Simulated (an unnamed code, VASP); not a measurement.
Ir in VASP and in the unnamed code

File INCAR:

```
SYSTEM = Ir
ALGO = Fast ; EDIFF = 1E-6
ENCUT = 520 ; ISIF = 2
ISMEAR = 0 ; LASPH = .TRUE.
LCHARG = .FALSE. ; LREAL = .FALSE.
LWAVE = .FALSE. ; NBANDS = 10
NELM = 60 ; PREC = Accurate
SIGMA = 0.15
```

Contents of KPOINTS:

```
k-points
0
G
  22 22 22
  0 0 0
```

The input POSCAR:

```
Ir
1.0
    0.0000000000      1.9550781403      1.8098158345
    1.9550781403      0.0000000000      1.8098158345
    1.9550781403      1.9550781403      0.0000000000
Ir
1
Direct
    0.0000000000      0.0000000000      0.0000000000
```

Input for the unnamed code:

```yaml
crystal:
  lattice:
    - [0.0, 1.9550781403, 1.8098158345]
    - [1.9550781403, 0.0, 1.8098158345]
    - [1.9550781403, 1.9550781403, 0.0]
  atoms:
    - { symbol: Ir, position: [0.0, 0.0, 0.0] }
basis:
  ecutwfc: 420
kpoints:
  mp_grid: { grid: [22, 22, 22] }
hamiltonian:
  xc: lda
  pseudopotentials: { kind: paw, paw: { folder: soft_1 } }
scf:
  occupations: { method: gaussian, width: 0.15 }
output:
  forces: true
  stress: true
  eigenvalues: true
```

Alike in both runs: task single point; functional LDA; k mesh 22 × 22 × 22; occupations gaussian, width 0.15 eV; no spin polarisation.

```csv
,VASP,unnamed code
version,VASP 6.6.1,unnamed code
potentials or method,"VASP PAW LDA potentials, release 64 (Ir), cutoff 520 eV","scalar-relativistic, plane waves, PAW"
valence electrons in the cell,9,17
```

```tsv
	VASP	unnamed code	unnamed code less VASP
gap on the k mesh at the Fermi level (eV)	none	none	-
pressure (GPa)	4.0	1.5	-2.54
traceless stress, the component that is largest in VASP (GPa)	19.06	19.16	+0.103
```

LDA's correlation is that of Perdew and Zunger in VASP and of Perdew and Wang (1992) in the unnamed code. A gap of «none» marks a metal or a gap that the smearing closes. VASP's potentials hold 9 valence electrons a cell and the unnamed code's 17, so a difference there can come from the potentials and not from the codes.

Spin-orbit coupling is off throughout.

Run times:

|  | VASP | unnamed code |
| --- | --- | --- |
| wall time | not given | 8.7 s |
| run on | 1 core | 1 thread |
| processor | Intel Xeon 6975P-C (Granite Rapids) | Intel Xeon Platinum 8223CL (Skylake/Cascade Lake) |
| launch command | `mpirun -np 1 vasp_std > vasp.out` | `dft run input.yaml --threads 1 --pin off --max-ram 2048MiB --backend cpu --events-out ev --progress --plain --runs-dir out` |

Each time is that of a single run on a shared host, so it is rough. A run may also have computed things that aren't shown. The unnamed code was a development build. These times show the scale of the cost.
